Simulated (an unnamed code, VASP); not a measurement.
## One calculation of BeTe, two programs

Contents of INCAR:

```
PREC = Accurate ; ENCUT = 600
EDIFF = 1E-6 ; ISMEAR = 0
SIGMA = 0.1 ; LREAL = False
LASPH = True ; NELM = 120
ALGO = Normal ; ISIF = 2
LWAVE = False ; LCHARG = False
GGA = PE ; NBANDS = 11
GGA_COMPAT = False
```

Contents of KPOINTS:

```
Automatic mesh
0
Gamma
  6 6 6
```

Contents of POSCAR:

```
BeTe
1.0
    0.0000000000      2.7871939034      2.7871939034
    2.7871939034      0.0000000000      2.7871939034
    2.7871939034      2.7871939034      0.0000000000
Be Te
1 1
Direct
    0.0000000000      0.0000000000      0.0000000000
    0.5000000000      0.5000000000      0.5000000000
```

Input for the unnamed code:

```yaml
crystal:
  lattice:
    - [0.0, 2.7871939034, 2.7871939034]
    - [2.7871939034, 0.0, 2.7871939034]
    - [2.7871939034, 2.7871939034, 0.0]
  atoms:
    - { symbol: Be, position: [0.0, 0.0, 0.0] }
    - { symbol: Te, position: [0.5, 0.5, 0.5] }
basis:
  ecutwfc: 420
kpoints:
  mp_grid: { grid: [6, 6, 6] }
hamiltonian:
  xc: pbe
scf:
  occupations: { method: gaussian, width: 0.1 }
output:
  forces: true
  stress: true
  eigenvalues: true
```

Alike in both runs: task single point; functional PBE; k mesh 6 × 6 × 6; occupations gaussian, width 0.1 eV; no spin polarisation.

```csv
,VASP,unnamed code
version,VASP 6.6.1,unnamed code
potentials or method,"VASP PAW PBE potentials, release 64 (Be, Te)","scalar-relativistic, plane waves, PAW"
plane-wave cutoff (eV),600,420
valence electrons in the cell,8,18
```

|  | VASP | unnamed code | unnamed code less VASP |
| --- | --- | --- | --- |
| gap on the k mesh at the Fermi level (eV) | none | none | - |
| pressure (GPa) | -6.2 | -6.2 | -0.03 |

A gap of «none» marks a metal or a gap that the smearing closes. VASP's potentials hold 8 valence electrons a cell and the unnamed code's 18, so a difference there can come from the potentials and not from the codes.

Spin-orbit coupling is off throughout.
